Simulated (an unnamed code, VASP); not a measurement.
## InAs in VASP and in the unnamed code

```
CELL_PARAMETERS angstrom
-0.03247 3.04166 3.04166
3.04166 -0.03247 3.04166
3.04166 3.04166 -0.03247
ATOMIC_POSITIONS crystal
In 0.99912 0.99912 0.99912
As 0.25088 0.25088 0.25088
```

Change from the starting cell: strained cell.

Alike in both runs: functional PBEsol; k mesh 12 × 12 × 12; occupations gaussian, width 0.1 eV; no spin polarisation.

The unnamed code relaxed the structure, and its values are those at the end. VASP's run is a single point on that final structure, the one shown.

|  | VASP | unnamed code |
| --- | --- | --- |
| version | VASP 6.6.1 | unnamed code |
| potentials or method | VASP PAW PBE potentials, release 64 (In_d, As), cutoff 500 eV | scalar-relativistic, plane waves, PAW |
| valence electrons in the cell | 18 | 28 |

The unnamed code gave:

* gap on the k mesh at the Fermi level (eV): none
* pressure (GPa): -0.8

Q: Estimate VASP's values.

A: gap on the k mesh at the Fermi level (eV): none; pressure (GPa): -0.7.

VASP's potentials were made for PBE, not for PBEsol. A gap of «none» marks a metal or a gap that the smearing closes. With one functional, cell and mesh, what is left measures potentials, basis and numerics. VASP's potentials hold 18 valence electrons a cell and the unnamed code's 28, so a difference there can come from the potentials and not from the codes. The unnamed code's warnings: stress scf threshold loose.

Cost of the runs:

- unnamed code: 22 s of wall time on 2 threads of an Intel Xeon at 2.3 GHz, started by `dft run input.yaml --threads 2 --pin off --max-ram 6144MiB --backend cpu --events-out ev --progress --plain --runs-dir out`.

Each run was timed once on a shared host, so it is rough. The unnamed code's time covers its whole relaxation, of 4 steps. The unnamed code was a development build. These times show the scale of the cost.
